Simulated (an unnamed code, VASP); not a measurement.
**SiB2 in VASP and in the unnamed code**

```
CELL_PARAMETERS angstrom
2.98319 0.00000 0.00000
-1.49159 2.58351 0.00000
0.00000 0.00000 7.27201
ATOMIC_POSITIONS crystal
Si 0.33333 0.66667 0.25000
Si 0.66667 0.33333 0.75000
B 0.33333 0.66667 0.97404
B 0.66667 0.33333 0.02596
B 0.66667 0.33333 0.47404
B 0.33333 0.66667 0.52596
```

Alike in both runs: functional PBE; k mesh 12 × 12 × 4; occupations gaussian, width 0.1 eV; no spin polarisation.

The unnamed code relaxed the structure, and its values are those at the end. VASP's run is a single point on that final structure, the one shown.

|  | VASP | unnamed code |
| --- | --- | --- |
| version | VASP 6.6.1 | unnamed code |
| potentials or method | VASP PAW PBE potentials, release 64 (Si, B) | scalar-relativistic, plane waves, PAW |
| plane-wave cutoff (eV) | 520 | 420 |
| valence electrons in the cell | 20 | 20 |

|  | VASP | unnamed code | unnamed code less VASP |
| --- | --- | --- | --- |
| gap on the k mesh at the Fermi level (eV) | none | none | - |
| pressure (GPa) | 0.0 | 0.0 | +0.02 |

A gap of «none» marks a metal or a gap that the smearing closes.

How long it took:

- unnamed code: 56 s of wall time on 1 thread of an Intel Xeon at 2.5 GHz (Skylake/Cascade Lake), started by `dft run input.yaml --threads 1 --pin off --max-ram 2560MiB --backend cpu --events-out ev --progress --plain --runs-dir out`.

Each time is that of a single run on a host shared with other jobs, which can slow it. The unnamed code's time covers its whole relaxation, of 9 steps. The unnamed code was a development build. These times show the scale of the cost.
